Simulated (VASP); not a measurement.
# Br (I4_1/amd) in VASP: further runs

Runs on Br. Level: PBE. Tasks: single point.

Everything below comes from runs of VASP 6.6.1. Logs are shortened: lines on timing, memory, paths and dates and some standing lists are left out, and cuts for length are marked.

### 1 The cell of the first run

Symmetry: I4_1/amd, No. 141, tetragonal system. Conventional cell: a = 4.734 Å, b = 4.734 Å, c = 2.433 Å, α = 90.00°, β = 90.00°, γ = 90.00°. Within 3.2 Å of Br (site symmetry -4m2) lie 10 Br at 2.43 to 2.99 Å.

### 2 Single point, PBE

Input file INCAR:

```
SYSTEM = Br
  PREC = Accurate
  ENCUT = 520
  EDIFF = 1E-7
  ISMEAR = -1
  SIGMA = 0.1
  LREAL = .FALSE.
  LASPH = .TRUE.
  NELM = 60
  ALGO = Normal
  ISIF = 2
  LWAVE = .FALSE.
  LCHARG = .FALSE.
  GGA = PE
  NBANDS = 14
```

Input file KPOINTS:

```
Automatic mesh
0
G
  13 13 13
  0 0 0
```

Input file POSCAR:

```
Br
1.0
   -2.3669516635      2.3669516635      1.2162930682
    2.3669516635     -2.3669516635      1.2162930682
    2.3669516635      2.3669516635     -1.2162930682
Br
2
Direct
   -0.3750000000     -0.1250000000     -0.2500000000
    0.3750000000      0.1250000000      0.2500000000
```

Potentials or basis: VASP PAW PBE potentials, release 64 (Br).

On the command line:

```sh
$ cat potpaw_PBE.64/Br/POTCAR > POTCAR
$ mpirun -np 1 vasp_std > vasp.out
```

OUTCAR:

```text
SYSTEM = Br
   PREC = Accurate
   ENCUT = 520
   EDIFF = 1E-7
   ISMEAR = -1
   LREAL = .FALSE.
   LASPH = .TRUE.
   NELM = 60
   ISIF = 2
   GGA = PE

 ion  position               nearest neighbor table
   1  0.625  0.875  0.750-   2 2.44   2 2.44   2 2.44   2 2.44
   2  0.375  0.125  0.250-   1 2.44   1 2.44   1 2.44   1 2.44

  LATTYP: Found a body centered tetragonal cell.
 ALAT       =     4.7339033270
 C/A-ratio  =     0.5138647683

  Lattice vectors:

 A1 = (  -2.3669516635,   2.3669516635,   1.2162930682)
 A2 = (   2.3669516635,  -2.3669516635,   1.2162930682)
 A3 = (   2.3669516635,   2.3669516635,  -1.2162930682)

Analysis of symmetry for initial positions (statically):
=====================================================================
 Subroutine PRICEL returns:
 Original cell was already a primitive cell.

 Routine SETGRP: Setting up the symmetry group for a
 body centered tetragonal supercell.

 Subroutine GETGRP returns: Found 16 space group operations
 (whereof  4 operations were pure point group operations)
 out of a pool of 16 trial point group operations.

The static configuration has the point symmetry C_2h.
 The point group associated with its full space group is D_4h.

Analysis of symmetry for dynamics (positions and initial velocities):
=====================================================================
 Subroutine PRICEL returns:
 Original cell was already a primitive cell.

 Routine SETGRP: Setting up the symmetry group for a
 body centered tetragonal supercell.

 Subroutine GETGRP returns: Found 16 space group operations
 (whereof  4 operations were pure point group operations)
 out of a pool of 16 trial point group operations.

The dynamic configuration has the point symmetry C_2h.
 The point group associated with its full space group is D_4h.

 Subroutine INISYM returns: Found 16 space group operations
 (whereof  4 operations are pure point group operations),
 and found     1 'primitive' translations

----------------------------------------------------------------------------------------

                                     Primitive cell

  volume of cell :      27.2569

  direct lattice vectors                    reciprocal lattice vectors
    -2.366951664  2.366951664  1.216293068     0.000000000  0.211242168  0.411085135
     2.366951664 -2.366951664  1.216293068     0.211242168  0.000000000  0.411085135
     2.366951664  2.366951664 -1.216293068     0.211242168  0.211242168  0.000000000

  length of vectors
     3.561500973  3.561500973  3.561500973     0.462184207  0.462184207  0.298741538

[... 91 lines left out ...]
   NELECT =      14.0000    total number of electrons
   NUPDOWN=      -1.0000    fix difference up-down
   EMIN   =  10.00;   EMAX   =-10.00  energy-range for DOS
   EFERMI =   0.00;   METHOD = LEGACY
   ISMEAR =    -1;   SIGMA  =   0.10  broadening in eV -4-tet -1-fermi 0-gaus
   EFERMI_NEDOS =   21; number of points for ismear=-14 and -15
   IALGO  =     38    algorithm
   IMIX   =      4    mixing-type and parameters
     AMIX     =   0.40;   BMIX     =  1.00
     AMIX_MAG =   1.60;   BMIX_MAG =  1.00
  volume/ion in A,a.u.               =      13.63        91.97
  Fermi-wavevector in a.u.,A,eV,Ry     =   1.311068  2.477559 23.387040  1.718899
  Thomas-Fermi vector in A             =   2.441555
   LORBIT       =      0    0 simple, 1 ext, 2 COOP (PROOUT), +10 PAW based schemes
   GGA     = PE    functional components
   LHFCALC =     F    Hartree Fock is set to
   AEXX    =    0.0000 exact exchange contribution
   IVDW    =     0    specifies the selected vdW correction
   LEPSILON=     F    determine dielectric tensor
   LRPA    =     F    only Hartree local field effects (RPA)
 non-spin polarized calculation
  energy-cutoff  :      520.00
  volume of cell :       27.26
 maximum number of plane-waves:       749
   NGX = 13   NGY = 13   NGZ = 13

 number of electron      13.9999999 magnetization

 Free energy of the ion-electron system (eV)
  ---------------------------------------------------
  ext. energy  EPLUGINS =         0.00000000
  ---------------------------------------------------
  free energy    TOTEN  =         3.98924989 eV

  energy without entropy =        4.02181502  energy(sigma->0) =        4.00553246

 E-fermi :  12.0302     XC(G=0): -12.5243

 val. band max:       12.0240095142   @ k =  -0.3846  -0.4615   0.0769
 cond. band min:      12.0347217689   @ k =  -0.0769  -0.1538   0.0769
 fundamental gap:      0.0107122546
 Fermi energy:        12.0301904743

 k-point     1 :       0.0000    0.0000    0.0000
  band No.  band energies     occupation
      1     -11.3051      2.00000
      2      -3.4311      2.00000
      3       2.4936      2.00000
      4       2.4936      2.00000
      5      11.8839      1.62399
      6      12.4211      0.03933
      7      12.4211      0.03933
      8      14.2634      0.00000
      9      14.4627      0.00000
     10      19.3945      0.00000
     11      20.7188      0.00000
     12      22.9546      0.00000
     13      24.1862      0.00000
     14      26.7161      0.00000
[... 377 lines left out ...]
      1      -6.4927      2.00000
      2      -3.9467      2.00000
      3       1.4022      2.00000
      4       3.8673      2.00000
      5       4.5116      2.00000
      6       7.5072      2.00000
      7      10.5773      2.00000
      8      11.3647      1.99743
      9      17.6177      0.00000
     10      18.5524      0.00000
     11      20.0489      0.00000
     12      22.3058      0.00000
     13      25.0226      0.00000
     14      26.4853      0.00000

 [... further k-points ...]

------------------------ aborting loop because EDIFF is reached ----------------------------------------

  FORCE on cell =-STRESS in cart. coord.  units (eV):
  Direction    XX          YY          ZZ          XY          YZ          ZX
  --------------------------------------------------------------------------------------
  -------------------------------------------------------------------------------------
  Total       21.4659874     21.4659874     21.4669510      0.0000000     -0.0000000      0.0000000
  in kB     1261.7823601   1261.7823601   1261.8389986      0.0000000     -0.0000000      0.0000000
  external PRESSURE =    1261.8012396 kB  Pullay stress =       0.0000000 kB

 VOLUME and BASIS-vectors are now :
 -----------------------------------------------------------------------------
  energy-cutoff  :      520.00
  volume of cell :       27.26
      direct lattice vectors                 reciprocal lattice vectors
    -2.366951664  2.366951664  1.216293068     0.000000000  0.211242168  0.411085135
     2.366951664 -2.366951664  1.216293068     0.211242168  0.000000000  0.411085135
     2.366951664  2.366951664 -1.216293068     0.211242168  0.211242168  0.000000000

 POSITION                                       TOTAL-FORCE (eV/Angst)
 -----------------------------------------------------------------------------------
      2.36695      1.18348      0.91222        -0.000000      0.000000     -0.000000
      0.00000      1.18348      0.30407         0.000000     -0.000000      0.000000
 -----------------------------------------------------------------------------------
    total drift:                               -0.000000      0.000000     -0.000000

  FREE ENERGIE OF THE ION-ELECTRON SYSTEM (eV)
  ---------------------------------------------------
  free  energy   TOTEN  =         3.9892498913 eV

  energy  without entropy=        4.0218150238  energy(sigma->0) =        4.00553246
```

OSZICAR:

```text
N       E                     dE             d eps       ncg     rms          rms(c)
DAV:   1     0.741268698743E+02    0.74127E+02   -0.67128E+03  5488   0.919E+02
DAV:   2     0.673252905835E+01   -0.67394E+02   -0.61674E+02  7586   0.170E+02
DAV:   3     0.395645968592E+01   -0.27761E+01   -0.27566E+01  6940   0.361E+01
DAV:   4     0.394723564370E+01   -0.92240E-02   -0.92221E-02  6760   0.247E+00
DAV:   5     0.394720402012E+01   -0.31624E-04   -0.31621E-04  7090   0.136E-01    0.366E+01
DAV:   6     0.397946509941E+01    0.32261E-01   -0.19371E-02  6280   0.855E-01    0.216E+01
DAV:   7     0.398886541876E+01    0.94003E-02   -0.28663E-02  6478   0.105E+00    0.341E-01
DAV:   8     0.398925067674E+01    0.38526E-03   -0.10668E-03  6568   0.220E-01    0.694E-02
DAV:   9     0.398925203829E+01    0.13615E-05   -0.70904E-05  7060   0.551E-02    0.285E-02
DAV:  10     0.398924993209E+01   -0.21062E-05   -0.30076E-06  6538   0.121E-02    0.193E-02
DAV:  11     0.398924989133E+01   -0.40757E-07   -0.55718E-07  7108   0.661E-03
   1 F= 0.39892499E+01 E0= 0.40055325E+01  d E =-.325651E-01
```

Wall time 28 s (1 thread of Intel Xeon 8481C, shared host); peak memory 0.2 GiB.

Results:

| Property | Result |
| --- | --- |
| Free energy | 3.9892 eV |
| Pressure | 126.2 GPa |
| Band gap on the k mesh | zero (bands 7 and 8 overlap by 6.27 eV) |

Caveat: the cell stands under pressure.

### 3 Single point, PBE (13.63 Å³/atom)

Input file INCAR:

```
PREC     = Accurate       # precision mode
ENCUT    = 520            # plane-wave cutoff, eV
EDIFF    = 1E-6           # SCF threshold, eV
ISMEAR   = -1             # smearing method
SIGMA    = 0.1            # smearing width, eV
LREAL    = F              # projectors in reciprocal space
LASPH    = T              # aspherical terms in the spheres
NELM     = 60             # most SCF steps
ALGO     = Normal         # electronic algorithm
ISIF     = 2              # what is computed and relaxed
LWAVE    = F              # write WAVECAR
LCHARG   = F              # write CHGCAR
GGA      = PE             # functional
NBANDS   = 14             # bands
```

Input file KPOINTS:

```
Automatic mesh
0
Gamma
  13 13 13
```

Input file POSCAR:

```
Br
1.0
   -2.3669516636      2.3669516636      1.2162930682
    2.3669516636     -2.3669516636      1.2162930682
    2.3669516636      2.3669516636     -1.2162930682
Br
2
Direct
   -0.3750000000     -0.1250000000     -0.2500000000
    0.3750000000      0.1250000000      0.2500000000
```

Potentials or basis: VASP PAW PBE potentials, release 64 (Br).

On the command line:

```sh
$ cat potpaw_PBE.64/Br/POTCAR > POTCAR
$ mpirun -np 1 vasp_std > vasp.out
```

OUTCAR:

```text
PREC = Accurate
   ENCUT = 520
   EDIFF = 1E-6
   ISMEAR = -1
   LREAL = F
   LASPH = T
   NELM = 60
   ISIF = 2
   GGA = PE

 ion  position               nearest neighbor table
   1  0.625  0.875  0.750-   2 2.44   2 2.44   2 2.44   2 2.44
   2  0.375  0.125  0.250-   1 2.44   1 2.44   1 2.44   1 2.44

  LATTYP: Found a body centered tetragonal cell.
 ALAT       =     4.7339033272
 C/A-ratio  =     0.5138647683

  Lattice vectors:

 A1 = (  -2.3669516636,   2.3669516636,   1.2162930682)
 A2 = (   2.3669516636,  -2.3669516636,   1.2162930682)
 A3 = (   2.3669516636,   2.3669516636,  -1.2162930682)

Analysis of symmetry for initial positions (statically):
=====================================================================
 Subroutine PRICEL returns:
 Original cell was already a primitive cell.

 Routine SETGRP: Setting up the symmetry group for a
 body centered tetragonal supercell.

 Subroutine GETGRP returns: Found 16 space group operations
 (whereof  4 operations were pure point group operations)
 out of a pool of 16 trial point group operations.

The static configuration has the point symmetry C_2h.
 The point group associated with its full space group is D_4h.

Analysis of symmetry for dynamics (positions and initial velocities):
=====================================================================
 Subroutine PRICEL returns:
 Original cell was already a primitive cell.

 Routine SETGRP: Setting up the symmetry group for a
 body centered tetragonal supercell.

 Subroutine GETGRP returns: Found 16 space group operations
 (whereof  4 operations were pure point group operations)
 out of a pool of 16 trial point group operations.

The dynamic configuration has the point symmetry C_2h.
 The point group associated with its full space group is D_4h.

 Subroutine INISYM returns: Found 16 space group operations
 (whereof  4 operations are pure point group operations),
 and found     1 'primitive' translations

----------------------------------------------------------------------------------------

                                     Primitive cell

  volume of cell :      27.2569

  direct lattice vectors                    reciprocal lattice vectors
    -2.366951664  2.366951664  1.216293068     0.000000000  0.211242168  0.411085135
     2.366951664 -2.366951664  1.216293068     0.211242168  0.000000000  0.411085135
     2.366951664  2.366951664 -1.216293068     0.211242168  0.211242168  0.000000000

  length of vectors
     3.561500973  3.561500973  3.561500973     0.462184207  0.462184207  0.298741538

  position of ions in fractional coordinates (direct lattice)
     0.625000000  0.875000000  0.750000000
     0.375000000  0.125000000  0.250000000

  ion indices of the primitive-cell ions
   primitive index   ion index
                 1           1
                 2           2

----------------------------------------------------------------------------------------

 KPOINTS: Automatic mesh

Automatic generation of k-mesh.
 Grid dimensions read from file:
 generate k-points for:   13   13   13
[... 25 lines left out ...]
  0.307692 -0.000000  0.000000      8.000000
  0.384615 -0.000000  0.000000      8.000000
[... 16 lines left out ...]
  0.384615  0.153846  0.000000     16.000000
  0.461538  0.153846  0.000000     16.000000
 [... further k-points ...]
   k-points           NKPTS =    196   k-points in BZ     NKDIM =    196   number of bands    NBANDS=     14
   number of dos      NEDOS =    301   number of ions     NIONS =      2
   total plane-waves  NPLWV =  21952
   dimension x,y,z NGX =    28 NGY =   28 NGZ =   28
   dimension x,y,z NGXF=    56 NGYF=   56 NGZF=   56
   ions per type =               2
   NGX,Y,Z   is equivalent  to a cutoff of  13.07, 13.07, 13.07 a.u.
   NGXF,Y,Z  is equivalent  to a cutoff of  26.14, 26.14, 26.14 a.u.
 SYSTEM =  unknown system
   PREC   = accura    normal or accurate (medium, high low for compatibility)
   ISTART =      0    job   : 0-new  1-cont  2-samecut
   ICHARG =      2    charge: 1-file 2-atom 10-const
   ISPIN  =      1    spin polarized calculation?
   LNONCOLLINEAR =      F non collinear calculations
   LSORBIT =      F    spin-orbit coupling
   LASPH  =      T    aspherical Exc in radial PAW
   ENCUT  =  520.0 eV  38.22 Ry    6.18 a.u.   6.62  6.62  6.62*2*pi/ulx,y,z
   NELM   =     60;   NELMIN=  2; NELMDL= -5     # of ELM steps
   EDIFF  = 0.1E-05   stopping-criterion for ELM
   LREAL  =      F    real-space projection
   EDIFFG = 0.1E-04   stopping-criterion for IOM
   NSW    =      0    number of steps for IOM
   IBRION =     -1    ionic relax: 0-MD 1-quasi-New 2-CG
   NFREE  =      0    steps in history (QN), initial steepest desc. (CG)
   ISIF   =      2    stress and relaxation
   ISYM   =      2    0-nonsym 1-usesym 2-fastsym
   POTIM  = 0.5000    time-step for ionic-motion
   TEBEG  =    0.0;   TEEND  =   0.0 temperature during run
   PSTRESS=    0.0 pullay stress
   NELECT =      14.0000    total number of electrons
   NUPDOWN=      -1.0000    fix difference up-down
   EMIN   =  10.00;   EMAX   =-10.00  energy-range for DOS
   EFERMI =   0.00;   METHOD = LEGACY
   ISMEAR =    -1;   SIGMA  =   0.10  broadening in eV -4-tet -1-fermi 0-gaus
   EFERMI_NEDOS =   21; number of points for ismear=-14 and -15
   IALGO  =     38    algorithm
   IMIX   =      4    mixing-type and parameters
     AMIX     =   0.40;   BMIX     =  1.00
     AMIX_MAG =   1.60;   BMIX_MAG =  1.00
  volume/ion in A,a.u.               =      13.63        91.97
  Fermi-wavevector in a.u.,A,eV,Ry     =   1.311068  2.477559 23.387040  1.718899
  Thomas-Fermi vector in A             =   2.441555
   LORBIT       =      0    0 simple, 1 ext, 2 COOP (PROOUT), +10 PAW based schemes
   GGA     = PE    functional components
   LHFCALC =     F    Hartree Fock is set to
   AEXX    =    0.0000 exact exchange contribution
   IVDW    =     0    specifies the selected vdW correction
   LEPSILON=     F    determine dielectric tensor
   LRPA    =     F    only Hartree local field effects (RPA)
 non-spin polarized calculation
  energy-cutoff  :      520.00
  volume of cell :       27.26
 maximum number of plane-waves:       749
   NGX = 13   NGY = 13   NGZ = 13

 number of electron      13.9999999 magnetization

 Free energy of the ion-electron system (eV)
  ---------------------------------------------------
  ext. energy  EPLUGINS =         0.00000000
  ---------------------------------------------------
  free energy    TOTEN  =         3.98924989 eV

  energy without entropy =        4.02181502  energy(sigma->0) =        4.00553246

 E-fermi :  12.0302     XC(G=0): -12.5243

 val. band max:       12.0240095129   @ k =  -0.3846  -0.4615   0.0769
 cond. band min:      12.0347217672   @ k =  -0.0769  -0.1538   0.0769
 fundamental gap:      0.0107122544
 Fermi energy:        12.0301904728

 k-point     1 :       0.0000    0.0000    0.0000
  band No.  band energies     occupation
      1     -11.3051      2.00000
      2      -3.4311      2.00000
      3       2.4936      2.00000
      4       2.4936      2.00000
      5      11.8839      1.62399
      6      12.4211      0.03933
      7      12.4211      0.03933
      8      14.2634      0.00000
      9      14.4627      0.00000
     10      19.3945      0.00000
     11      20.7188      0.00000
     12      22.9546      0.00000
     13      24.1862      0.00000
     14      26.7161      0.00000
[... 377 lines left out ...]
      1      -6.4927      2.00000
      2      -3.9467      2.00000
      3       1.4022      2.00000
      4       3.8673      2.00000
      5       4.5116      2.00000
      6       7.5072      2.00000
      7      10.5773      2.00000
      8      11.3647      1.99743
      9      17.6177      0.00000
     10      18.5524      0.00000
     11      20.0489      0.00000
     12      22.3058      0.00000
     13      25.0226      0.00000
     14      26.4853      0.00000

 [... further k-points ...]

------------------------ aborting loop because EDIFF is reached ----------------------------------------

  FORCE on cell =-STRESS in cart. coord.  units (eV):
  Direction    XX          YY          ZZ          XY          YZ          ZX
  --------------------------------------------------------------------------------------
  -------------------------------------------------------------------------------------
  Total       21.4658487     21.4658487     21.4667951     -0.0000000      0.0000000     -0.0000000
  in kB     1261.7742035   1261.7742035   1261.8298383     -0.0000000      0.0000000     -0.0000000
  external PRESSURE =    1261.7927484 kB  Pullay stress =       0.0000000 kB

 VOLUME and BASIS-vectors are now :
 -----------------------------------------------------------------------------
  energy-cutoff  :      520.00
  volume of cell :       27.26
      direct lattice vectors                 reciprocal lattice vectors
    -2.366951664  2.366951664  1.216293068     0.000000000  0.211242168  0.411085135
     2.366951664 -2.366951664  1.216293068     0.211242168  0.000000000  0.411085135
     2.366951664  2.366951664 -1.216293068     0.211242168  0.211242168  0.000000000

 POSITION                                       TOTAL-FORCE (eV/Angst)
 -----------------------------------------------------------------------------------
      2.36695      1.18348      0.91222         0.000000      0.000000     -0.000000
      0.00000      1.18348      0.30407        -0.000000     -0.000000      0.000000
 -----------------------------------------------------------------------------------
    total drift:                               -0.000000      0.000000     -0.000000

  FREE ENERGIE OF THE ION-ELECTRON SYSTEM (eV)
  ---------------------------------------------------
  free  energy   TOTEN  =         3.9892498915 eV

  energy  without entropy=        4.0218150240  energy(sigma->0) =        4.00553246
```

Run time: 29 s. Hardware: 1 thread of Intel Xeon 8481C, shared host; peak memory 0.2 GiB.

What came out:

* Free energy: 3.9892 eV
* Pressure: 126.2 GPa
* Band gap on the k mesh: zero (bands 7 and 8 overlap by 6.27 eV)

Levels at points of the mesh, in eV from the Fermi level:
| k point | band 5 | band 6 | band 7 | band 8 | band 9 | band 10 |
| --- | --- | --- | --- | --- | --- | --- |
| (0.00, 0.00, 0.00) | -0.15 | 0.39 | 0.39 | 2.23 | 2.43 | 7.36 |

Caveat: the cell stands under pressure.

(Continued in part 2 of 2.)

The gap in the log of VASP goes by the Fermi energy; the results here count the filled bands.